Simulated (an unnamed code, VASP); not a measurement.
## SrCa: VASP beside the unnamed code

INCAR

```
  PREC = Accurate
  ENCUT = 520
  EDIFF = 1E-7
  ISMEAR = 0
  SIGMA = 0.15
  LREAL = False
  LASPH = True
  NELM = 100
  ALGO = Normal
  ISIF = 2
  LWAVE = False
  LCHARG = True
  GGA = CA
  LELF = True
  LVHAR = True
  NBANDS = 17
```

Contents of KPOINTS:

```
Automatic mesh
0
Gamma
  15 15 15
```

The input POSCAR:

```
SrCa
1.0
    2.0673741448      1.1935990190      6.7349910262
   -2.0673741448      1.1935990190      6.7349910262
    0.0000000000     -2.3871980380      6.7349910262
Sr Ca
1 1
Direct
    0.5000000000      0.5000000000      0.5000000000
    0.0000000000      0.0000000000      0.0000000000
```

Input for the unnamed code:

```yaml
crystal:
  lattice:
    - [2.0673741448, 1.193599019, 6.7349910262]
    - [-2.0673741448, 1.193599019, 6.7349910262]
    - [0.0, -2.387198038, 6.7349910262]
  atoms:
    - { symbol: Sr, position: [0.5, 0.5, 0.5] }
    - { symbol: Ca, position: [0.0, 0.0, 0.0] }
basis:
  ecutwfc: 420
kpoints:
  mp_grid: { grid: [15, 15, 15] }
hamiltonian:
  xc: lda
scf:
  occupations: { method: gaussian, width: 0.15 }
output:
  forces: true
  stress: true
  eigenvalues: true
```

Alike in both runs: task single point; functional LDA; k mesh 15 × 15 × 15; occupations gaussian, width 0.15 eV; no spin polarisation.

```csv
,VASP,unnamed code
version,VASP 6.6.1,unnamed code
potentials or method,"VASP PAW LDA potentials, release 64 (Sr_sv, Ca_sv)","scalar-relativistic, plane waves, PAW"
plane-wave cutoff (eV),520,420
valence electrons in the cell,20,20
```

|  | VASP | unnamed code | unnamed code less VASP |
| --- | --- | --- | --- |
| gap on the k mesh at the Fermi level (eV) | none | none | - |
| pressure (GPa) | -1.8 | -1.8 | +0.01 |

LDA's correlation is that of Perdew and Zunger in VASP and of Perdew and Wang (1992) in the unnamed code. A gap of «none» marks a metal or a gap that the smearing closes.
